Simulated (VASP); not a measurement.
Input of a VASP 6.6.1 run:

Contents of INCAR:

```
PREC = Accurate ; ENCUT = 520
EDIFF = 1E-6 ; ISMEAR = 0
SIGMA = 0.1 ; LREAL = F
LASPH = T ; NELM = 200
ALGO = Normal ; ISIF = 2
LWAVE = F ; LCHARG = T
GGA = PS ; LELF = T
LVHAR = T ; NBANDS = 74
GGA_COMPAT = F ; LMAXMIX = 6
```

KPOINTS

```
Automatic mesh
0
Gamma
  1 1 1
```

POSCAR

```
LaFeAsO
1.0
    6.6042174740      0.0000000000      0.0000000000
    0.0000000000      6.6042174740      0.0000000000
    0.0000000000      0.0000000000      6.6042174740
As Fe La O
4 4 4 4
Direct
    0.0176095049      0.8113042947      0.2409972122
    0.4440339846      0.6079015441      0.0515488779
    0.5991647028      0.0565317544      0.8079535571
    0.2114526067      0.3589133776      0.5322888009
    0.8313863106      0.5858898522      0.0705736905
    0.4682204988      0.3414095627      0.7835149312
    0.5689368975      0.3137372457      0.1038103307
    0.6156408410      0.7110834885      0.7200309528
    0.0632020374      0.2548566892      1.0067498574
    0.8293448878      0.3852492759      0.4804187646
    0.4922431784      0.9267576400      0.3369109223
    0.1936945603      0.8034297812      0.7740035848
    0.9423647880      0.5323888884      0.7895015603
    1.2393223016      0.6701703900      0.4249888819
    0.4471000556      0.1032155593      0.0625695628
    0.2083821445      0.1368729912      0.7549986080
```

Potentials or basis: VASP PAW PBE potentials, release 64 (As, Fe, La, O).

Command:

```console
$ cat potpaw_PBE.64/As/POTCAR potpaw_PBE.64/Fe/POTCAR potpaw_PBE.64/La/POTCAR potpaw_PBE.64/O/POTCAR > POTCAR
$ mpirun -np 1 vasp_gam > vasp.out
```

Question: What does it give for the largest force?

Answer: 5.635 eV/Å.

Question: Estimate the pressure.

Answer: 6.1 GPa.

Stress tensor (GPa, compression positive):
```
 6.79 -1.80 -1.82
-1.80  4.75 -1.68
-1.82 -1.68  6.74
```

Caveat: the k points lie up to 0.95 Å⁻¹ apart, too coarse for converged energies, forces and pressures; the PAW data sets were made with another functional, which shifts forces and pressure a little; spin-orbit coupling is left out, which moves the levels of the heavy elements; the run has no spin polarisation. Spin polarisation is off, so any magnetic state and its effect on volume and gap are missing.

The PBEsol single point behind this (16 atoms in its input) took 2.3 min of wall time on one MPI rank of Intel Xeon 8481C. The host was shared with other jobs.
